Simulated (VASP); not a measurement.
# InSe (r.bp) in VASP: single point with PBEsol

Aim: the single point of InSe (r.bp) with PBEsol.

Everything below comes from runs of VASP 6.6.1. Logs are shortened: lines on timing, memory, paths and dates and some standing lists are left out, and cuts for length are marked.

**1. The cell of the first run**

The cell holds a slab with vacuum, 4 atoms: a = 3.954 Å, b = 3.954 Å, c = 26.340 Å, α = 90.00°, β = 90.00°, γ = 120.00°.

**2. Single point, PBEsol**

Input file INCAR:

```
PREC = Accurate
ENCUT = 400
EDIFF = 1E-6
ISMEAR = 0
SIGMA = 0.04
LREAL = False
LASPH = True
NELM = 120
ALGO = Normal
ISIF = 2
LWAVE = False
LCHARG = False
LDIPOL = True
IDIPOL = 3
DIPOL = 0.5 0.5 0.609
GGA = PS
NBANDS = 27
GGA_COMPAT = False
NELMDL = -8
```

Input file KPOINTS:

```
Automatic mesh
0
Gamma
  12 12 1
```

Input file POSCAR:

```
InSe
1.0
    3.9535531859      0.0000000000      0.0000000000
   -1.9767765929      3.4238774942      0.0000000000
    0.0000000000      0.0000000000     26.3400000000
Se In
2 2
Direct
    0.0000000000      0.0000000000      0.5069402701
    0.0000000000      0.0000000000      0.7110332098
    0.6666666667      0.3333333333      0.5567454049
    0.6666666667      0.3333333333      0.6616729435
```

Potentials or basis: VASP PAW PBE potentials, release 64 (Se, In_d).

On the command line:

```
> cat potpaw_PBE.64/Se/POTCAR potpaw_PBE.64/In_d/POTCAR > POTCAR
> mpirun -np 1 vasp_std > vasp.out
```

OUTCAR:

```text
PREC = Accurate
   ENCUT = 400
   EDIFF = 1E-6
   ISMEAR = 0
   LREAL = False
   LASPH = True
   NELM = 120
   ISIF = 2
   GGA = PS
   NELMDL = -8

 ion  position               nearest neighbor table
   1  0.000  0.000  0.507-   3 2.63   3 2.63   3 2.63
   2  0.000  0.000  0.711-   4 2.63   4 2.63   4 2.63
   3  0.667  0.333  0.557-   1 2.63   1 2.63   1 2.63   4 2.76
   4  0.667  0.333  0.662-   2 2.63   2 2.63   2 2.63   3 2.76

  LATTYP: Found a hexagonal cell.
 ALAT       =     3.9535531859
 C/A-ratio  =     6.6623613649

  Lattice vectors:

 A1 = (   3.9535531859,   0.0000000000,   0.0000000000)
 A2 = (  -1.9767765929,   3.4238774942,   0.0000000000)
 A3 = (   0.0000000000,   0.0000000000,  26.3400000000)

Analysis of symmetry for initial positions (statically):
=====================================================================
 Subroutine PRICEL returns:
 Original cell was already a primitive cell.

 Routine SETGRP: Setting up the symmetry group for a
 hexagonal supercell.

 Subroutine GETGRP returns: Found  6 space group operations
 (whereof  6 operations were pure point group operations)
 out of a pool of 24 trial point group operations.

The static configuration has the point symmetry C_3v.

Analysis of symmetry for dynamics (positions and initial velocities):
=====================================================================
 Subroutine PRICEL returns:
 Original cell was already a primitive cell.

 Routine SETGRP: Setting up the symmetry group for a
 hexagonal supercell.

 Subroutine GETGRP returns: Found  6 space group operations
 (whereof  6 operations were pure point group operations)
 out of a pool of 24 trial point group operations.

The dynamic configuration has the point symmetry C_3v.

 Subroutine INISYM returns: Found  6 space group operations
 (whereof  6 operations are pure point group operations),
 and found     1 'primitive' translations

----------------------------------------------------------------------------------------

                                     Primitive cell

  volume of cell :     356.5509

  direct lattice vectors                    reciprocal lattice vectors
     3.953553186  0.000000000  0.000000000     0.252937030  0.146033262  0.000000000
    -1.976776593  3.423877494  0.000000000     0.000000000  0.292066524  0.000000000
     0.000000000  0.000000000 26.340000000     0.000000000  0.000000000  0.037965072

  length of vectors
     3.953553186  3.953553186 26.340000000     0.292066524  0.292066524  0.037965072

  position of ions in fractional coordinates (direct lattice)
     0.000000000  0.000000000  0.506940270
     0.000000000  0.000000000  0.711033210
     0.666666667  0.333333333  0.556745405
     0.666666667  0.333333333  0.661672944

  ion indices of the primitive-cell ions
   primitive index   ion index
                 1           1
                 2           2
                 3           3
                 4           4

----------------------------------------------------------------------------------------

 KPOINTS: Automatic mesh

Automatic generation of k-mesh.
 Grid dimensions read from file:
 generate k-points for:   12   12    1

 Generating k-lattice:

  Cartesian coordinates                     Fractional coordinates (reciprocal lattice)
     0.021078086  0.012169439  0.000000000     0.083333333  0.000000000  0.000000000
     0.000000000  0.024338877  0.000000000     0.000000000  0.083333333  0.000000000
     0.000000000  0.000000000  0.037965072     0.000000000  0.000000000  1.000000000

  Length of vectors
     0.024338877  0.024338877  0.037965072

  Shift w.r.t. Gamma in fractional coordinates (k-lattice)
     0.000000000  0.000000000  0.000000000

 Subroutine IBZKPT returns following result:
 ===========================================

 Found     19 irreducible k-points:

 Following reciprocal coordinates:
            Coordinates               Weight
  0.000000  0.000000  0.000000      1.000000
  0.083333  0.000000  0.000000      6.000000
  0.166667  0.000000  0.000000      6.000000
  0.250000  0.000000  0.000000      6.000000
  0.333333  0.000000  0.000000      6.000000
  0.416667  0.000000  0.000000      6.000000
[... 11 lines left out ...]
  0.333333  0.250000  0.000000     12.000000
  0.333333  0.333333  0.000000      2.000000
   k-points           NKPTS =     19   k-points in BZ     NKDIM =     19   number of bands    NBANDS=     27
   number of dos      NEDOS =    301   number of ions     NIONS =      4
   total plane-waves  NPLWV = 141120
   dimension x,y,z NGX =    28 NGY =   28 NGZ =  180
   dimension x,y,z NGXF=    56 NGYF=   56 NGZF=  360
   ions per type =               2   2
   NGX,Y,Z   is equivalent  to a cutoff of  11.77, 11.77, 11.36 a.u.
   NGXF,Y,Z  is equivalent  to a cutoff of  23.55, 23.55, 22.72 a.u.
 SYSTEM =  unknown system
   PREC   = accura    normal or accurate (medium, high low for compatibility)
   ISTART =      0    job   : 0-new  1-cont  2-samecut
   ICHARG =      2    charge: 1-file 2-atom 10-const
   ISPIN  =      1    spin polarized calculation?
   LNONCOLLINEAR =      F non collinear calculations
   LSORBIT =      F    spin-orbit coupling
   LASPH  =      T    aspherical Exc in radial PAW
   ENCUT  =  400.0 eV  29.40 Ry    5.42 a.u.   6.45  6.45 42.95*2*pi/ulx,y,z
   NELM   =    120;   NELMIN=  2; NELMDL= -8     # of ELM steps
   EDIFF  = 0.1E-05   stopping-criterion for ELM
   LREAL  =      F    real-space projection
   EDIFFG = 0.1E-04   stopping-criterion for IOM
   NSW    =      0    number of steps for IOM
   IBRION =     -1    ionic relax: 0-MD 1-quasi-New 2-CG
   NFREE  =      0    steps in history (QN), initial steepest desc. (CG)
   ISIF   =      2    stress and relaxation
   ISYM   =      2    0-nonsym 1-usesym 2-fastsym
   POTIM  = 0.5000    time-step for ionic-motion
   TEBEG  =    0.0;   TEEND  =   0.0 temperature during run
   PSTRESS=    0.0 pullay stress
   NELECT =      38.0000    total number of electrons
   NUPDOWN=      -1.0000    fix difference up-down
   EMIN   =  10.00;   EMAX   =-10.00  energy-range for DOS
   EFERMI =   0.00;   METHOD = LEGACY
   ISMEAR =     0;   SIGMA  =   0.04  broadening in eV -4-tet -1-fermi 0-gaus
   EFERMI_NEDOS =   21; number of points for ismear=-14 and -15
   IALGO  =     38    algorithm
   IMIX   =      4    mixing-type and parameters
     AMIX     =   0.40;   BMIX     =  1.00
     AMIX_MAG =   1.60;   BMIX_MAG =  1.00
  volume/ion in A,a.u.               =      89.14       601.53
  Fermi-wavevector in a.u.,A,eV,Ry     =   0.776180  1.466767  8.196893  0.602455
  Thomas-Fermi vector in A             =   1.878603
   LORBIT       =      0    0 simple, 1 ext, 2 COOP (PROOUT), +10 PAW based schemes
   GGA     = PS    functional components
   LHFCALC =     F    Hartree Fock is set to
   AEXX    =    0.0000 exact exchange contribution
   IVDW    =     0    specifies the selected vdW correction
   LEPSILON=     F    determine dielectric tensor
   LRPA    =     F    only Hartree local field effects (RPA)
 non-spin polarized calculation
 Gauss-broadening in eV      SIGMA  =   0.04
  energy-cutoff  :      400.00
  volume of cell :      356.55
 maximum number of plane-waves:      6527
 NGX is ok and might be reduce to    28
   NGX = 13   NGY = 13   NGZ = 85

 number of electron      38.0000014 magnetization

 dipolmoment           0.000000      0.000000     -0.001957 electrons x Angstroem

 Free energy of the ion-electron system (eV)
  ---------------------------------------------------
  ext. energy  EPLUGINS =         0.00000000
  ---------------------------------------------------
  free energy    TOTEN  =       -15.54976974 eV

  energy without entropy =      -15.54976974  energy(sigma->0) =      -15.54976974

 E-fermi :  -2.8575     XC(G=0):  -3.3114

 val. band max:       -3.0595755808   @ k =   0.1667   0.0000   0.0000
 cond. band min:      -1.2302119218   @ k =   0.0000   0.0000   0.0000
 fundamental gap:      1.8293636589
 Fermi energy:        -2.8575291854

 k-point     1 :       0.0000    0.0000    0.0000
  band No.  band energies     occupation
      1     -16.9683      2.00000
      2     -16.7674      2.00000
      3     -16.7674      2.00000
      4     -16.6782      2.00000
      5     -16.6782      2.00000
      6     -16.6602      2.00000
[... 19 lines left out ...]
     26       3.2122      0.00000
     27       3.3200      0.00000

 k-point     2 :       0.0833    0.0000    0.0000
  band No.  band energies     occupation
      1     -16.9682      2.00000
      2     -16.7995      2.00000
      3     -16.7660      2.00000
      4     -16.7118      2.00000
      5     -16.6733      2.00000
      6     -16.6663      2.00000
[... 19 lines left out ...]
     26       3.1772      0.00000
     27       3.3006      0.00000

 k-point     3 :       0.1667    0.0000    0.0000
  band No.  band energies     occupation
      1     -16.9746      2.00000
      2     -16.8648      2.00000
      3     -16.7931      2.00000
      4     -16.7635      2.00000
      5     -16.6734      2.00000
      6     -16.6596      2.00000
[... 19 lines left out ...]
     26       3.1019      0.00000
     27       3.5345      0.00000

 k-point     4 :       0.2500    0.0000    0.0000
  band No.  band energies     occupation
      1     -17.0115      2.00000
      2     -16.9038      2.00000
      3     -16.8785      2.00000
      4     -16.7624      2.00000
      5     -16.6820      2.00000
      6     -16.6398      2.00000
[... 19 lines left out ...]
     26       3.3590      0.00000
     27       3.9296      0.00000

 k-point     5 :       0.3333    0.0000    0.0000
  band No.  band energies     occupation
      1     -17.0678      2.00000
      2     -16.9483      2.00000
      3     -16.9074      2.00000
      4     -16.7632      2.00000
      5     -16.6903      2.00000
      6     -16.6188      2.00000
[... 19 lines left out ...]
     26       3.7880      0.00000
     27       4.4897      0.00000

 k-point     6 :       0.4167    0.0000    0.0000
  band No.  band energies     occupation
      1     -17.1088      2.00000
      2     -16.9918      2.00000
      3     -16.9051      2.00000
      4     -16.7645      2.00000
      5     -16.6963      2.00000
      6     -16.6032      2.00000
[... 294 lines left out ...]
      1     -17.1209      2.00000
      2     -17.0094      2.00000
      3     -16.9026      2.00000
      4     -16.7801      2.00000
      5     -16.6833      2.00000
      6     -16.6104      2.00000
[... 19 lines left out ...]
     26       4.6156      0.00000
     27       5.1742      0.00000

 k-point    17 :       0.2500    0.2500    0.0000
  band No.  band energies     occupation
      1     -17.1050      2.00000
      2     -16.9945      2.00000
      3     -16.9043      2.00000
      4     -16.7827      2.00000
      5     -16.6758      2.00000
      6     -16.6208      2.00000
[... 19 lines left out ...]
     26       4.5952      0.00000
     27       4.7221      0.00000

 k-point    18 :       0.3333    0.2500    0.0000
  band No.  band energies     occupation
      1     -17.1192      2.00000
      2     -17.0108      2.00000
      3     -16.9020      2.00000
      4     -16.7885      2.00000
      5     -16.6712      2.00000
      6     -16.6206      2.00000
[... 19 lines left out ...]
     26       4.8994      0.00000
     27       4.9249      0.00000

 k-point    19 :       0.3333    0.3333    0.0000
  band No.  band energies     occupation
      1     -17.1220      2.00000
      2     -17.0152      2.00000
      3     -16.9011      2.00000
      4     -16.7926      2.00000
      5     -16.6641      2.00000
      6     -16.6261      2.00000
[... 19 lines left out ...]
     26       4.8443      0.00000
     27       5.1372      0.00000

------------------------ aborting loop because EDIFF is reached ----------------------------------------

 vacuum level on the upper side and lower side of the slab       (xc-potential included)        -0.149        -0.123

  FORCE on cell =-STRESS in cart. coord.  units (eV):
  Direction    XX          YY          ZZ          XY          YZ          ZX
  --------------------------------------------------------------------------------------
  -------------------------------------------------------------------------------------
  Total        0.6906665      0.6906665      0.1251912      0.0000000      0.0000000      0.0000000
  in kB        3.1035406      3.1035406      0.5625522      0.0000000      0.0000000      0.0000000
  external PRESSURE =       2.2565444 kB  Pullay stress =       0.0000000 kB

 VOLUME and BASIS-vectors are now :
 -----------------------------------------------------------------------------
  energy-cutoff  :      400.00
  volume of cell :      356.55
      direct lattice vectors                 reciprocal lattice vectors
     3.953553186  0.000000000  0.000000000     0.252937030  0.146033262  0.000000000
    -1.976776593  3.423877494  0.000000000     0.000000000  0.292066524  0.000000000
     0.000000000  0.000000000 26.340000000     0.000000000  0.000000000  0.037965072

 POSITION                                       TOTAL-FORCE (eV/Angst)
 -----------------------------------------------------------------------------------
      0.00000      0.00000     13.35281         0.000000     -0.000000      0.014815
      0.00000      0.00000     18.72861         0.000000     -0.000000      0.068337
      1.97678      1.14129     14.66467        -0.000000     -0.000000     -0.053204
      1.97678      1.14129     17.42847         0.000000      0.000000     -0.029947
 -----------------------------------------------------------------------------------
    total drift:                               -0.000000     -0.000000      0.001942

  FREE ENERGIE OF THE ION-ELECTRON SYSTEM (eV)
  ---------------------------------------------------
  free  energy   TOTEN  =       -15.5497697397 eV

  energy  without entropy=      -15.5497697397  energy(sigma->0) =      -15.54976974

 vacuum level on the upper side and lower side of the slab         2.858         2.884
```

Wall time 4.1 min (1 thread of Intel Xeon 6975P-C, shared host); peak memory 0.41 GiB.

Results:

* Free energy: -15.5498 eV
* Largest force: 0.068 eV/Å
* Band gap on the k mesh: 1.83 eV, indirect (least direct gap 1.91 eV)

Forces in eV/Å, atoms in the order of the input:
```
Se   0.000  0.000  0.015
Se   0.000  0.000  0.068
In   0.000  0.000 -0.053
In   0.000  0.000 -0.030
```

Levels at points of the mesh, in eV from the valence-band top:
| k point | band 17 | band 18 | band 19 | band 20 | band 21 | band 22 |
| --- | --- | --- | --- | --- | --- | --- |
| (0.00, 0.00, 0.00) | -0.22 | -0.22 | -0.08 | 1.83 | 3.01 | 5.29 |
| (0.50, 0.00, 0.00) | -1.43 | -1.23 | -0.95 | 2.35 | 2.46 | 4.21 |

Caveat: the PAW data sets were made with another functional, which shifts forces and pressure a little; spin-orbit coupling is left out, which moves the levels of the heavy elements.
